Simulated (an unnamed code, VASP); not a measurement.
# MnF2: VASP beside the unnamed code

The input INCAR:

```
SYSTEM = MnF2
PREC = Accurate ; ENCUT = 520
EDIFF = 1E-6 ; ISMEAR = 0
SIGMA = 0.05 ; LREAL = .False.
LASPH = .True. ; NELM = 150
ALGO = Normal ; ISIF = 2
LWAVE = .False. ; LCHARG = .False.
ISPIN = 2 ; MAGMOM = 4.2 -4.2 -0.02 0.02 -0.02 0.02
LORBIT = 11 ; LMAXMIX = 4
LDAU = .True. ; LDAUTYPE = 2
LDAUL = 2 -1 ; LDAUU = 4 0
LDAUJ = 0 0 ; LDAUPRINT = 1
NBANDS = 40
```

The input KPOINTS:

```
Automatic mesh
0
Gamma
  4 4 6
  0 0 0
```

POSCAR

```
MnF2
1.0
    4.8733996600      0.0000000000      0.0000000000
    0.0000000000      4.8733996600      0.0000000000
    0.0000000000      0.0000000000      3.3098997700
Mn F
2 4
Direct
    0.0000000000      0.0000000000      0.0000000000
    0.5000000000      0.5000000000      0.5000000000
    0.3050000000      0.3050000000      0.0000000000
    0.1950000000      0.8050000000      0.5000000000
    0.6950000000      0.6950000000      0.0000000000
    0.8050000000      0.1950000000      0.5000000000
```

Input for the unnamed code:

```yaml
crystal:
  lattice:
    - [4.87339966, 0.0, 0.0]
    - [0.0, 4.87339966, 0.0]
    - [0.0, 0.0, 3.30989977]
  atoms:
    - { symbol: Mn, position: [0.0, 0.0, 0.0], spin: 4.21 }
    - { symbol: Mn, position: [0.5, 0.5, 0.5], spin: -1.69 }
    - { symbol: F, position: [0.305, 0.305, 0.0] }
    - { symbol: F, position: [0.195, 0.805, 0.5] }
    - { symbol: F, position: [0.695, 0.695, 0.0] }
    - { symbol: F, position: [0.805, 0.195, 0.5] }
basis:
  ecutwfc: 420
  ecutrho_ratio: 4
kpoints:
  mp_grid: { grid: [4, 4, 6] }
hamiltonian:
  xc: lda
  hubbard:
    sites: [{ site: 0, l: d, u_eff: 4.0 }, { site: 1, l: d, u_eff: 4.0 }]
scf:
  occupations: { method: gaussian, width: 0.05 }
  lower_state_search: "off"
  max_iter: 150
output:
  forces: true
  stress: true
  eigenvalues: true
  populations: true
  hubbard: { sites: [{ site: 0, l: d }, { site: 1, l: d }] }
magnetization:
  spin_polarized: true
  spin_locking: { lock_spins: true, n_iters: 12 }
```

Alike in both runs: task single point; functional LDA; k mesh 4 × 4 × 6; occupations gaussian, width 0.05 eV; collinear spin; Hubbard terms Mn d U = 4.0 eV.

```csv
,VASP,unnamed code
version,VASP 6.6.1,unnamed code
potentials or method,"VASP PAW LDA potentials, release 64 (Mn_pv, F)","scalar-relativistic, plane waves, PAW"
plane-wave cutoff (eV),520,420
valence electrons in the cell,54,58
```

|  | VASP | unnamed code | unnamed code less VASP |
| --- | --- | --- | --- |
| gap on the k mesh at the Fermi level (eV) | 3.15 | 3.30 | +0.142 |
| least direct gap on the mesh (eV) | 3.20 | 3.34 | +0.142 |
| pressure (GPa) | -4.9 | -3.9 | +1.00 |
| traceless stress, the component that is largest in VASP (GPa) | -0.76 | -0.56 | +0.195 |
| rms of the force components (eV/Å) | 0.010 | 0.011 | +0.0013 |
| net moment per atom (μB) | 0.00 | 0.00 | 0.000 |
| size of the moment on the site where the two differ most (μB) | 4.64 | 4.20 | -0.437 |

LDA's correlation is that of Perdew and Zunger in VASP and of Perdew and Wang (1992) in the unnamed code. Site moments also hang on the region over which each program counts them. The programs project onto different local orbitals, so the same U acts differently, and such runs can settle in different states. Atom by atom the forces differ by 0.001 eV/Å (rms over components). VASP's potentials hold 54 valence electrons a cell and the unnamed code's 58, so a difference there can come from the potentials and not from the codes. The unnamed code's warnings: stress scf threshold loose.

How long it took:

- unnamed code: 8.1 s of wall time on 4 threads of an Arm Neoverse V1, started by `dft run input.yaml --threads 4 --pin off --max-ram 6144MiB --backend cpu --events-out ev --progress --plain --runs-dir out`.

Each run was timed once on a shared host, so it is rough. A run may also have computed things that aren't shown. The unnamed code was a development build. These times show the scale of the cost.
